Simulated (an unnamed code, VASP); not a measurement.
## Two plane-wave programs on Si16B

```
CELL_PARAMETERS angstrom
0.00000 5.43000 5.43000
5.43000 0.00000 5.43000
5.43000 5.43000 0.00000
ATOMIC_POSITIONS crystal
Si 0.99945 0.00148 0.99939
Si 0.12245 0.12698 0.12285
Si 0.01114 0.99626 0.49637
Si 0.12252 0.12763 0.62721
Si 0.99930 0.49904 0.99905
Si 0.12344 0.62537 0.12477
Si 0.99947 0.49969 0.50082
Si 0.12235 0.62272 0.62688
Si 0.49676 0.99673 0.00961
Si 0.62690 0.12781 0.12279
Si 0.49774 0.99817 0.49800
Si 0.62813 0.12438 0.62580
Si 0.49949 0.50009 0.99979
Si 0.62674 0.62240 0.12243
Si 0.49701 0.50848 0.49708
Si 0.62697 0.62292 0.62746
B 0.38374 0.87313 0.37710
```

Alike in both runs: functional PBEsol; k mesh 2 × 2 × 2; occupations gaussian, width 0.02 eV; collinear spin.

The unnamed code relaxed the structure, and its values are those at the end. VASP's run is a single point on that final structure, the one shown.

|  | VASP | unnamed code |
| --- | --- | --- |
| version | VASP 6.6.1 | unnamed code |
| potentials or method | VASP PAW PBE potentials, release 64 (Si, B) | scalar-relativistic, plane waves, PAW |
| plane-wave cutoff (eV) | 520 | 420 |
| valence electrons in the cell | 67 | 67 |

|  | VASP | unnamed code | unnamed code less VASP |
| --- | --- | --- | --- |
| rms of the force components (eV/Å) | 0.014 | 0.013 | -0.0001 |
| net moment per atom (μB) | 0.00 | 0.00 | 0.000 |

VASP's potentials were made for PBE, not for PBEsol. The unnamed code's warnings: filled band counts differ across k points, seeded moment not kept.

The k mesh is coarse, so the values compare programs but aren't converged.

Run times:

- unnamed code: 20 s of wall time on 2 threads of an Intel Xeon Platinum 8581C (Emerald Rapids), started by `dft run input.yaml --threads 2 --pin off --max-ram 5120MiB --backend cpu --events-out ev --progress --plain --runs-dir out`.

Each run was timed once on a host shared with other jobs, which can slow it. The unnamed code's time covers its whole relaxation, of 4 steps. The unnamed code was a development build.
